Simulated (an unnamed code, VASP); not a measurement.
Hg: VASP beside the unnamed code

```
Hg
1.0
     0.00000    2.45932    2.26258
     2.45932    0.00000    2.26258
     2.45932    2.45932    0.00000
Hg
1
Direct
  0.00000 0.00000 0.00000
```

Alike in both runs: task single point; functional PBE; dispersion D3(BJ); k mesh 20 × 20 × 20; occupations gaussian, width 0.15 eV; no spin polarisation.

|  | VASP | unnamed code |
| --- | --- | --- |
| version | VASP 6.6.1 | unnamed code |
| potentials or method | VASP PAW PBE potentials, release 64 (Hg) | scalar-relativistic, plane waves, PAW |
| plane-wave cutoff (eV) | 520 | 420 |
| valence electrons in the cell | 12 | 20 |

```csv
,VASP,unnamed code,unnamed code less VASP
gap on the k mesh at the Fermi level (eV),none,none,-
pressure (GPa),-1.1,-1.2,-0.17
"traceless stress, the component that is largest in VASP (GPa)",-0.60,-0.61,-0.008
```

A gap of «none» marks a metal or a gap that the smearing closes. VASP's potentials hold 12 valence electrons a cell and the unnamed code's 20, so a difference there can come from the potentials and not from the codes.

Neither program's run includes spin-orbit coupling.

Run times:

|  | VASP | unnamed code |
| --- | --- | --- |
| wall time | not given | 5.2 s |
| run on | 1 core | 1 thread |
| processor | Intel Xeon 6975P-C (Granite Rapids) | not recorded |
| launch command | `mpirun -np 1 vasp_std > vasp.out` | `dft run input.yaml --threads 1 --pin off --max-ram 1228MiB --backend cpu --events-out ev --progress --plain --runs-dir out` |

Each run was timed once on a shared host, so it is rough. A time includes anything else that the run computed. The unnamed code was a development build.
